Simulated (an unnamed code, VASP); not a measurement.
## One calculation of Eu, two programs

Contents of INCAR:

```
  PREC = Accurate
  ENCUT = 600
  EDIFF = 1E-6
  ISMEAR = 0
  SIGMA = 0.05
  LREAL = F
  LASPH = T
  NELM = 200
  ALGO = Normal
  ISIF = 2
  LWAVE = F
  LCHARG = F
  ISPIN = 2
  MAGMOM = 7.89
  LORBIT = 11
  LMAXMIX = 6
  GGA = PE
  NBANDS = 18
  GGA_COMPAT = F
```

KPOINTS

```
Automatic mesh
0
Gamma
  6 6 6
```

File POSCAR:

```
Eu
1.0
    0.0000000000      2.8930847328      2.8930847328
    2.8930847328      0.0000000000      2.8930847328
    2.8930847328      2.8930847328      0.0000000000
Eu
1
Direct
    0.0000000000      0.0000000000      0.0000000000
```

Input for the unnamed code:

```yaml
crystal:
  lattice:
    - [0.0, 2.8930847328, 2.8930847328]
    - [2.8930847328, 0.0, 2.8930847328]
    - [2.8930847328, 2.8930847328, 0.0]
  atoms:
    - { symbol: Eu, position: [0.0, 0.0, 0.0], spin: 7.89 }
basis:
  ecutwfc: 600
  ecutrho_ratio: 5
kpoints:
  mp_grid: { grid: [6, 6, 6] }
hamiltonian:
  xc: pbe
scf:
  occupations: { method: gaussian, width: 0.05 }
output:
  forces: true
  stress: true
  eigenvalues: true
  populations: true
magnetization:
  spin_polarized: true
```

Alike in both runs: task single point; functional PBE; k mesh 6 × 6 × 6; occupations gaussian, width 0.05 eV; collinear spin.

|  | VASP | unnamed code |
| --- | --- | --- |
| version | VASP 6.6.1 | unnamed code |
| potentials or method | VASP PAW PBE potentials, release 64 (Eu) | scalar-relativistic, plane waves, PAW |
| plane-wave cutoff (eV) | 600 | 600 |
| valence electrons in the cell | 17 | 17 |

|  | VASP | unnamed code | unnamed code less VASP |
| --- | --- | --- | --- |
| gap on the k mesh at the Fermi level (eV) | none | none | - |
| pressure (GPa) | -1.8 | -1.6 | +0.18 |
| net moment per atom (μB) | 7.44 | 7.44 | 0.000 |
| size of the moment on the site where the two differ most (μB) | 6.72 | 7.17 | +0.450 |

Site moments also hang on the region over which each program counts them. A gap of «none» marks a metal or a gap that the smearing closes. The unnamed code's warnings: given moment on shells.

Neither program's run includes spin-orbit coupling.
